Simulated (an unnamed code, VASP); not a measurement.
# Two plane-wave programs on AlGaN2

The input INCAR:

```
SYSTEM = AlGaN2
  PREC = Accurate
  ENCUT = 1330
  EDIFF = 1E-6
  ISMEAR = 0
  SIGMA = 0.05
  LREAL = .False.
  LASPH = .True.
  NELM = 120
  ALGO = Normal
  ISIF = 2
  LWAVE = .False.
  LCHARG = .False.
  NBANDS = 21
  GGA_COMPAT = .False.
```

File KPOINTS:

```
regular mesh
0
Gamma
  8 8 6
  0 0 0
```

POSCAR

```
AlGaN2
1.0
    3.0780595077      0.0000000000      0.0000000000
    0.0000000000      3.0780595077      0.0000000000
    0.0000000000      0.0000000000      4.4238379400
Al Ga N
1 1 2
Direct
    0.5000000000      0.5000000000      0.5000000000
    0.0000000000      0.0000000000      0.0000000000
    0.5000000000      0.0000000000      0.7382648100
    0.0000000000      0.5000000000      0.2617351900
```

Input for the unnamed code:

```yaml
crystal:
  lattice:
    - [3.0780595077, 0.0, 0.0]
    - [0.0, 3.0780595077, 0.0]
    - [0.0, 0.0, 4.42383794]
  atoms:
    - { symbol: Al, position: [0.5, 0.5, 0.5] }
    - { symbol: Ga, position: [0.0, 0.0, 0.0] }
    - { symbol: "N", position: [0.5, 0.0, 0.73826481] }
    - { symbol: "N", position: [0.0, 0.5, 0.26173519] }
basis:
  ecutwfc: 420
kpoints:
  mp_grid: { grid: [8, 8, 6] }
hamiltonian:
  xc: lda
scf:
  occupations: { method: gaussian, width: 0.05 }
output:
  forces: true
  stress: true
  eigenvalues: true
```

Change from the starting cell: strain -0.0200 x Voigt [1, 1, 0, 0, 0, 0], atoms carried along.

Alike in both runs: task single point; functional LDA; k mesh 8 × 8 × 6; occupations gaussian, width 0.05 eV; no spin polarisation.

|  | VASP | unnamed code |
| --- | --- | --- |
| version | VASP 6.6.1 | unnamed code |
| potentials or method | VASP PAW LDA potentials, release 64 (Al, Ga_d, N_h) | scalar-relativistic, plane waves, PAW |
| plane-wave cutoff (eV) | 1330 | 420 |
| valence electrons in the cell | 26 | 26 |

VASP gave:

```
gap on the k mesh at the Fermi level (eV)                     : 3.14
least direct gap on the mesh (eV)                             : 3.14
pressure (GPa)                                                : 4.0
traceless stress, the component that is largest in VASP (GPa) : -2.05
rms of the force components (eV/Å)                            : 0.088
```

**Question.** Which values does the unnamed code return?

**Answer.** gap on the k mesh at the Fermi level (eV): 3.13; least direct gap on the mesh (eV): 3.13; pressure (GPa): 3.2; traceless stress, the component that is largest in VASP (GPa): -2.07; rms of the force components (eV/Å): 0.099.

LDA's correlation is that of Perdew and Zunger in VASP and of Perdew and Wang (1992) in the unnamed code. Atom by atom the forces differ by 0.011 eV/Å (rms over components).
